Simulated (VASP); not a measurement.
# SiF (Fm-3m) in VASP: further runs

The runs below take SiF through single point, with PBE.

Everything below comes from runs of VASP 6.6.1. Logs are shortened: lines on timing, memory, paths and dates and some standing lists are left out, and cuts for length are marked.

### Step 1. The cell of the first run

Symmetry: Fm-3m, No. 225, cubic system. Conventional cell: a = 5.035 Å, b = 5.035 Å, c = 5.035 Å, α = 90.00°, β = 90.00°, γ = 90.00°. Within 3.3 Å of Si (site symmetry m-3m) lie 6 F at 2.52 Å. F (site symmetry m-3m) has 6 Si at 2.52 Å within 3.3 Å.

The cell was generated, and may not be a known phase.

### Step 2. Single point, PBE

File INCAR:

```
SYSTEM = SiF
PREC     = Accurate       ! precision mode
ENCUT    = 600            ! plane-wave cutoff, eV
EDIFF    = 1E-6           ! SCF threshold, eV
ISMEAR   = 0              ! smearing method
SIGMA    = 0.1            ! smearing width, eV
LREAL    = .False.        ! projectors in reciprocal space
LASPH    = .True.         ! aspherical terms in the spheres
NELM     = 120            ! most SCF steps
ALGO     = Normal         ! electronic algorithm
ISIF     = 2              ! what is computed and relaxed
LWAVE    = .False.        ! write WAVECAR
LCHARG   = .True.         ! write CHGCAR
GGA      = PE             ! functional
LELF     = .True.         ! ELF
LVHAR    = .True.       
NBANDS   = 12             ! bands
GGA_COMPAT= .False.
```

File KPOINTS:

```
Automatic mesh
0
Gamma
  20 20 20
  0 0 0
```

File POSCAR:

```
SiF
1.0
    0.0000000000      2.5176875175      2.5176875175
    2.5176875175      0.0000000000      2.5176875175
    2.5176875175      2.5176875175      0.0000000000
Si F
1 1
Direct
    0.5000000000      0.5000000000      0.5000000000
    0.0000000000      0.0000000000      0.0000000000
```

Potentials or basis: VASP PAW PBE potentials, release 64 (Si, F).

Command:

```console
$ cat potpaw_PBE.64/Si/POTCAR potpaw_PBE.64/F/POTCAR > POTCAR
$ mpirun -np 1 vasp_std > vasp.out
```

OUTCAR:

```text
SYSTEM = SiF
   PREC = Accurate
   ENCUT = 600
   EDIFF = 1E-6
   ISMEAR = 0
   LREAL = .False.
   LASPH = .True.
   NELM = 120
   ISIF = 2
   GGA = PE

 ion  position               nearest neighbor table
   1  0.500  0.500  0.500-   2 2.52   2 2.52   2 2.52   2 2.52   2 2.52   2 2.52
   2  0.000  0.000  0.000-   1 2.52   1 2.52   1 2.52   1 2.52   1 2.52   1 2.52

  LATTYP: Found a face centered cubic cell.
 ALAT       =     5.0353750350

  Lattice vectors:

 A1 = (   0.0000000000,   2.5176875175,   2.5176875175)
 A2 = (   2.5176875175,   0.0000000000,   2.5176875175)
 A3 = (   2.5176875175,   2.5176875175,   0.0000000000)

Analysis of symmetry for initial positions (statically):
=====================================================================
 Subroutine PRICEL returns:
 Original cell was already a primitive cell.

 Routine SETGRP: Setting up the symmetry group for a
 face centered cubic supercell.

 Subroutine GETGRP returns: Found 48 space group operations
 (whereof 48 operations were pure point group operations)
 out of a pool of 48 trial point group operations.

The static configuration has the point symmetry O_h .

Analysis of symmetry for dynamics (positions and initial velocities):
=====================================================================
 Subroutine PRICEL returns:
 Original cell was already a primitive cell.

 Routine SETGRP: Setting up the symmetry group for a
 face centered cubic supercell.

 Subroutine GETGRP returns: Found 48 space group operations
 (whereof 48 operations were pure point group operations)
 out of a pool of 48 trial point group operations.

The dynamic configuration has the point symmetry O_h .

 Subroutine INISYM returns: Found 48 space group operations
 (whereof 48 operations are pure point group operations),
 and found     1 'primitive' translations

----------------------------------------------------------------------------------------

                                     Primitive cell

  volume of cell :      31.9180

  direct lattice vectors                    reciprocal lattice vectors
     0.000000000  2.517687518  2.517687518    -0.198594939  0.198594939  0.198594939
     2.517687518  0.000000000  2.517687518     0.198594939 -0.198594939  0.198594939
     2.517687518  2.517687518  0.000000000     0.198594939  0.198594939 -0.198594939

  length of vectors
     3.560547833  3.560547833  3.560547833     0.343976525  0.343976525  0.343976525

  position of ions in fractional coordinates (direct lattice)
     0.500000000  0.500000000  0.500000000
     0.000000000  0.000000000  0.000000000

  ion indices of the primitive-cell ions
   primitive index   ion index
                 1           1
                 2           2

----------------------------------------------------------------------------------------

 KPOINTS: Automatic mesh

Automatic generation of k-mesh.
 Grid dimensions read from file:
 generate k-points for:   20   20   20

 Generating k-lattice:

  Cartesian coordinates                     Fractional coordinates (reciprocal lattice)
    -0.009929747  0.009929747  0.009929747     0.050000000  0.000000000  0.000000000
     0.009929747 -0.009929747  0.009929747     0.000000000  0.050000000  0.000000000
     0.009929747  0.009929747 -0.009929747     0.000000000  0.000000000  0.050000000

  Length of vectors
     0.017198826  0.017198826  0.017198826

  Shift w.r.t. Gamma in fractional coordinates (k-lattice)
     0.000000000  0.000000000  0.000000000

 Subroutine IBZKPT returns following result:
 ===========================================

 Found    256 irreducible k-points:

 Following reciprocal coordinates:
            Coordinates               Weight
  0.000000  0.000000  0.000000      1.000000
  0.050000  0.000000  0.000000      8.000000
  0.100000  0.000000  0.000000      8.000000
  0.150000  0.000000  0.000000      8.000000
  0.200000  0.000000  0.000000      8.000000
  0.250000  0.000000  0.000000      8.000000
[... 16 lines left out ...]
 -0.400000  0.050000  0.000000     24.000000
 -0.350000  0.050000  0.000000     24.000000
 [... further k-points ...]
   k-points           NKPTS =    256   k-points in BZ     NKDIM =    256   number of bands    NBANDS=     12
   number of dos      NEDOS =    301   number of ions     NIONS =      2
   total plane-waves  NPLWV =  21952
   dimension x,y,z NGX =    28 NGY =   28 NGZ =   28
   dimension x,y,z NGXF=    56 NGYF=   56 NGZF=   56
   ions per type =               1   1
   NGX,Y,Z   is equivalent  to a cutoff of  13.07, 13.07, 13.07 a.u.
   NGXF,Y,Z  is equivalent  to a cutoff of  26.15, 26.15, 26.15 a.u.
 SYSTEM =  SiF
   PREC   = accura    normal or accurate (medium, high low for compatibility)
   ISTART =      0    job   : 0-new  1-cont  2-samecut
   ICHARG =      2    charge: 1-file 2-atom 10-const
   ISPIN  =      1    spin polarized calculation?
   LNONCOLLINEAR =      F non collinear calculations
   LSORBIT =      F    spin-orbit coupling
   LASPH  =      T    aspherical Exc in radial PAW
   ENCUT  =  600.0 eV  44.10 Ry    6.64 a.u.   7.11  7.11  7.11*2*pi/ulx,y,z
   NELM   =    120;   NELMIN=  2; NELMDL= -5     # of ELM steps
   EDIFF  = 0.1E-05   stopping-criterion for ELM
   LREAL  =      F    real-space projection
   EDIFFG = 0.1E-04   stopping-criterion for IOM
   NSW    =      0    number of steps for IOM
   IBRION =     -1    ionic relax: 0-MD 1-quasi-New 2-CG
   NFREE  =      0    steps in history (QN), initial steepest desc. (CG)
   ISIF   =      2    stress and relaxation
   ISYM   =      2    0-nonsym 1-usesym 2-fastsym
   POTIM  = 0.5000    time-step for ionic-motion
   TEBEG  =    0.0;   TEEND  =   0.0 temperature during run
   PSTRESS=    0.0 pullay stress
   NELECT =      11.0000    total number of electrons
   NUPDOWN=      -1.0000    fix difference up-down
   EMIN   =  10.00;   EMAX   =-10.00  energy-range for DOS
   EFERMI =   0.00;   METHOD = LEGACY
   ISMEAR =     0;   SIGMA  =   0.10  broadening in eV -4-tet -1-fermi 0-gaus
   EFERMI_NEDOS =   21; number of points for ismear=-14 and -15
   IALGO  =     38    algorithm
   IMIX   =      4    mixing-type and parameters
     AMIX     =   0.40;   BMIX     =  1.00
     AMIX_MAG =   1.60;   BMIX_MAG =  1.00
  volume/ion in A,a.u.               =      15.96       107.70
  Fermi-wavevector in a.u.,A,eV,Ry     =   1.147785  2.168999 17.924459  1.317411
  Thomas-Fermi vector in A             =   2.284463
   LORBIT       =      0    0 simple, 1 ext, 2 COOP (PROOUT), +10 PAW based schemes
   GGA     = PE    functional components
   LHFCALC =     F    Hartree Fock is set to
   AEXX    =    0.0000 exact exchange contribution
   IVDW    =     0    specifies the selected vdW correction
   LEPSILON=     F    determine dielectric tensor
   LRPA    =     F    only Hartree local field effects (RPA)
 non-spin polarized calculation
 Gauss-broadening in eV      SIGMA  =   0.10
  energy-cutoff  :      600.00
  volume of cell :       31.92
 maximum number of plane-waves:      1090
   NGX = 15   NGY = 15   NGZ = 15

 number of electron      10.9999991 magnetization

 Free energy of the ion-electron system (eV)
  ---------------------------------------------------
  ext. energy  EPLUGINS =         0.00000000
  ---------------------------------------------------
  free energy    TOTEN  =        -7.74035763 eV

  energy without entropy =       -7.73600121  energy(sigma->0) =       -7.73817942

 E-fermi :   5.0663     XC(G=0):  -9.6426

 val. band max:        5.0604113516   @ k =   0.5000   0.3500   0.1500
 cond. band min:       5.0814401900   @ k =   0.5000   0.3000   0.0500
 fundamental gap:      0.0210288385
 Fermi energy:         5.0663460816

 k-point     1 :       0.0000    0.0000    0.0000
  band No.  band energies     occupation
      1     -19.6697      2.00000
      2      -3.3602      2.00000
      3      -0.9274      2.00000
      4      -0.9274      2.00000
      5      -0.9274      2.00000
      6       9.2684      0.00000
      7       9.2684      0.00000
      8       9.2684      0.00000
      9      13.0728      0.00000
     10      13.0728      0.00000
     11      13.0728      0.00000
     12      16.3548      0.00000

 k-point     2 :       0.0500    0.0000    0.0000
  band No.  band energies     occupation
      1     -19.6657      2.00000
      2      -3.3979      2.00000
      3      -0.9295      2.00000
      4      -0.9295      2.00000
      5      -0.8666      2.00000
      6       9.0558      0.00000
      7       9.1971      0.00000
      8       9.1971      0.00000
      9      13.0322      0.00000
     10      13.1529      0.00000
     11      13.1529      0.00000
     12      16.4176      0.00000

 k-point     3 :       0.1000    0.0000    0.0000
  band No.  band energies     occupation
      1     -19.6542      2.00000
      2      -3.4990      2.00000
      3      -0.9357      2.00000
      4      -0.9357      2.00000
      5      -0.6962      2.00000
      6       8.5003      0.00000
      7       9.0041      0.00000
      8       9.0041      0.00000
      9      12.9221      0.00000
     10      13.3737      0.00000
     11      13.3737      0.00000
     12      16.6023      0.00000
[... 286 lines left out ...]
 k-point    23 :      -0.4000    0.0500    0.0000
  band No.  band energies     occupation
      1     -19.5141      2.00000
      2      -4.2578      2.00000
      3      -1.0742      2.00000
      4      -0.9911      2.00000
      5       1.6721      2.00000
      6       3.6945      2.00000
      7       7.3753      0.00000
      8       7.4317      0.00000
      9      12.5356      0.00000
     10      15.3589      0.00000
     11      15.4039      0.00000
     12      19.7677      0.00000

 k-point    24 :      -0.3500    0.0500    0.0000
  band No.  band energies     occupation
      1     -19.5304      2.00000
      2      -4.1909      2.00000
      3      -1.0748      2.00000
      4      -0.9739      2.00000
      5       1.2298      2.00000
      6       4.3400      2.00000
      7       7.5209      0.00000
      8       7.5656      0.00000
      9      12.5345      0.00000
     10      15.1473      0.00000
     11      15.2303      0.00000
     12      19.0615      0.00000

 [... further k-points ...]

------------------------ aborting loop because EDIFF is reached ----------------------------------------

  FORCE on cell =-STRESS in cart. coord.  units (eV):
  Direction    XX          YY          ZZ          XY          YZ          ZX
  --------------------------------------------------------------------------------------
  -------------------------------------------------------------------------------------
  Total       -0.0398830     -0.0398830     -0.0398830      0.0000000      0.0000000     -0.0000000
  in kB       -2.0019934     -2.0019934     -2.0019934      0.0000000      0.0000000     -0.0000000
  external PRESSURE =      -2.0019934 kB  Pullay stress =       0.0000000 kB

 VOLUME and BASIS-vectors are now :
 -----------------------------------------------------------------------------
  energy-cutoff  :      600.00
  volume of cell :       31.92
      direct lattice vectors                 reciprocal lattice vectors
     0.000000000  2.517687518  2.517687518    -0.198594939  0.198594939  0.198594939
     2.517687518  0.000000000  2.517687518     0.198594939 -0.198594939  0.198594939
     2.517687518  2.517687518  0.000000000     0.198594939  0.198594939 -0.198594939

 POSITION                                       TOTAL-FORCE (eV/Angst)
 -----------------------------------------------------------------------------------
      2.51769      2.51769      2.51769        -0.000000      0.000000     -0.000000
      0.00000      0.00000      0.00000         0.000000     -0.000000      0.000000
 -----------------------------------------------------------------------------------
    total drift:                               -0.000000      0.000000      0.000000

  FREE ENERGIE OF THE ION-ELECTRON SYSTEM (eV)
  ---------------------------------------------------
  free  energy   TOTEN  =        -7.7403576346 eV

  energy  without entropy=       -7.7360012081  energy(sigma->0) =       -7.73817942
```

Run time: 62 s. Hardware: 1 thread of Intel Xeon 8481C, shared host; peak memory 0.24 GiB.

What came out:

```yaml
Free_energy: -7.7404 eV
Pressure: -0.2 GPa
Band_gap_on_the_k_mesh: zero (an odd number of electrons rules out a gap without spin polarisation)
```

Caveat: an odd number of electrons without spin polarisation forces a metal; a magnetic or distorted state may lie lower.

### Step 3. Single point, PBE

This run uses another cell than the first one, of 11.72 Å³/atom.

INCAR is that of step 2.

File KPOINTS:

```
Automatic mesh
0
Gamma
  6 6 6
  0 0 0
```

File POSCAR:

```
SiF
1.0
    0.0000000000      2.2713205400      2.2713205400
    2.2713205400      0.0000000000      2.2713205400
    2.2713205400      2.2713205400      0.0000000000
Si F
1 1
Direct
    0.5000000000      0.5000000000      0.5000000000
    0.0000000000      0.0000000000      0.0000000000
```

Potentials or basis: VASP PAW PBE potentials, release 64 (Si, F).

Command:

```console
$ cat potpaw_PBE.64/Si/POTCAR potpaw_PBE.64/F/POTCAR > POTCAR
$ mpirun -np 1 vasp_std > vasp.out
```

Run time: 11 s. Hardware: 1 thread of Intel Xeon (Emerald Rapids), shared host; peak memory 0.14 GiB.

Results (log left out):

```
Free energy            : -6.9608 eV
Pressure               : 38.7 GPa
Band gap on the k mesh : zero (an odd number of electrons rules out a gap without spin polarisation)
```

Levels at points of the mesh, in eV from the Fermi level:
| k point | band 1 | band 2 | band 3 | band 4 | band 5 | band 6 | band 7 | band 8 | band 9 | band 10 |
| --- | --- | --- | --- | --- | --- | --- | --- | --- | --- | --- |
| (0.00, 0.00, 0.00) | -27.19 | -9.11 | -7.93 | -7.93 | -7.93 | 6.10 | 6.10 | 6.10 | 7.83 | 7.83 |
| (0.50, 0.00, 0.00) | -26.76 | -11.95 | -8.12 | -8.12 | -2.94 | -1.97 | 2.93 | 2.93 | 8.05 | 11.56 |
| (0.50, 0.50, 0.00) | -26.65 | -10.74 | -8.87 | -8.87 | -5.77 | 0.96 | 2.71 | 3.95 | 3.95 | 11.27 |

Caveat: the k points lie up to 0.40 Å⁻¹ apart, too coarse for converged energies and pressures of a metal; an odd number of electrons without spin polarisation forces a metal; a magnetic or distorted state may lie lower.

### Step 4. Single point, PBE, collinear spin

This run uses another cell than the first one, of 11.72 Å³/atom.

File INCAR:

```
SYSTEM = SiF
ALGO = Normal ; EDIFF = 1E-6
ENCUT = 600 ; GGA = PE
GGA_COMPAT = .False. ; ISIF = 2
ISMEAR = 0 ; ISPIN = 2
LASPH = .True. ; LCHARG = .False.
LORBIT = 11 ; LREAL = .False.
LWAVE = .False. ; MAGMOM = 0 1
NBANDS = 16 ; NELM = 200
PREC = Accurate ; SIGMA = 0.1
```

File KPOINTS:

```
k-points
0
Gamma
  6 6 6
  0 0 0
```

POSCAR is that of step 3.

Command:

```console
$ cat potpaw_PBE.64/Si/POTCAR potpaw_PBE.64/F/POTCAR > POTCAR
$ mpirun -np 1 vasp_std > vasp.out
```

It used 17 s of CPU time on 1 thread of Intel Xeon 8481C (shared host).

It converged, with:

- Free energy: -6.9608 eV
- Pressure: 38.8 GPa
- Net moment: 0.00 μB per cell
- Valence electrons inside the program's atomic spheres: Si 1.54; F 6.06

Levels at points of the mesh, in eV from the Fermi level:
Spin up:
```tsv
k point	band 2	band 3	band 4	band 5	band 6	band 7	band 8	band 9
(0.00, 0.00, 0.00)	-9.11	-7.93	-7.93	-7.93	6.10	6.10	6.10	7.83
(0.50, 0.00, 0.00)	-11.95	-8.12	-8.12	-2.94	-1.97	2.93	2.93	8.05
(0.50, 0.50, 0.00)	-10.74	-8.87	-8.87	-5.77	0.96	2.71	3.95	3.95
```
Spin down:
| k point | band 3 | band 4 | band 5 | band 6 | band 7 | band 8 |
| --- | --- | --- | --- | --- | --- | --- |
| (0.00, 0.00, 0.00) | -7.93 | -7.93 | -7.93 | 6.10 | 6.10 | 6.10 |
| (0.50, 0.00, 0.00) | -8.12 | -8.12 | -2.94 | -1.97 | 2.93 | 2.93 |
| (0.50, 0.50, 0.00) | -8.87 | -8.87 | -5.76 | 0.96 | 2.71 | 3.95 |

Caveat: the k points lie up to 0.40 Å⁻¹ apart.

### Step 5. Single point, PBE

This run uses another cell than the first one, of 15.90 Å³/atom.

File INCAR:

```
SYSTEM = SiF
  PREC = Accurate
  ENCUT = 600
  EDIFF = 1E-6
  ISMEAR = 0
  SIGMA = 0.1
  LREAL = .False.
  LASPH = .True.
  NELM = 120
  ALGO = Normal
  ISIF = 2
  LWAVE = .False.
  LCHARG = .False.
  GGA = PE
  NBANDS = 12
  GGA_COMPAT = .False.
```

File KPOINTS:

```
regular mesh
0
Gamma
  6 6 6
  0 0 0
```

File POSCAR:

```
SiF
1.0
    0.0000000000      2.5143775651      2.5143775651
    2.5143775651      0.0000000000      2.5143775651
    2.5143775651      2.5143775651      0.0000000000
Si F
1 1
Direct
    0.5000000000      0.5000000000      0.5000000000
    0.0000000000      0.0000000000      0.0000000000
```

Command:

```console
$ cat potpaw_PBE.64/Si/POTCAR potpaw_PBE.64/F/POTCAR > POTCAR
$ mpirun -np 1 vasp_std > vasp.out
```

Run time: 5.2 s. Hardware: 1 thread of Intel Xeon 8481C, shared host; peak memory 0.15 GiB.

Results (log left out):

```
Free energy            : -7.7428 eV
Pressure               : -0.2 GPa
Band gap on the k mesh : zero (an odd number of electrons rules out a gap without spin polarisation)
```

Levels at points of the mesh, in eV from the Fermi level:
| k point | band 1 | band 2 | band 3 | band 4 | band 5 | band 6 | band 7 | band 8 | band 9 | band 10 |
| --- | --- | --- | --- | --- | --- | --- | --- | --- | --- | --- |
| (0.00, 0.00, 0.00) | -24.61 | -8.30 | -5.86 | -5.86 | -5.86 | 4.36 | 4.36 | 4.36 | 8.14 | 8.14 |
| (0.50, 0.00, 0.00) | -24.44 | -9.28 | -5.94 | -5.94 | -2.64 | -2.01 | 2.43 | 2.43 | 7.48 | 10.64 |
| (0.50, 0.50, 0.00) | -24.40 | -7.74 | -6.48 | -6.48 | -5.90 | 0.79 | 2.91 | 2.91 | 4.09 | 9.58 |

Caveat: the k points lie up to 0.36 Å⁻¹ apart, too coarse for converged energies and pressures of a metal; an odd number of electrons without spin polarisation forces a metal; a magnetic or distorted state may lie lower.

### Step 6. The runs side by side

```tsv
spin	cell	k mesh	gap on the mesh (eV)	pressure (GPa)
off	a = 3.561 Å, angles 60.0°, 2 atoms	20 × 20 × 20	none	-0.2
off	a = 3.212 Å, angles 60.0°, 2 atoms	6 × 6 × 6	none	38.7
collinear	a = 3.212 Å, angles 60.0°, 2 atoms	6 × 6 × 6	none	38.8
off	a = 3.556 Å, angles 60.0°, 2 atoms	6 × 6 × 6	none	-0.2
```

Alike in all rows: task single point; level PBE; potentials or basis VASP PAW PBE potentials, release 64 (Si, F); cutoff (eV) 600; smearing gaussian 0.1 eV.

Caveats: some runs use coarse meshes; an odd number of electrons without spin polarisation forces a metal (at least some runs); a magnetic or distorted state may lie lower (at least some runs).

Absolute energies hang on the potentials; compare differences alone.

The gap in the log of VASP goes by the Fermi energy; the results here count the filled bands.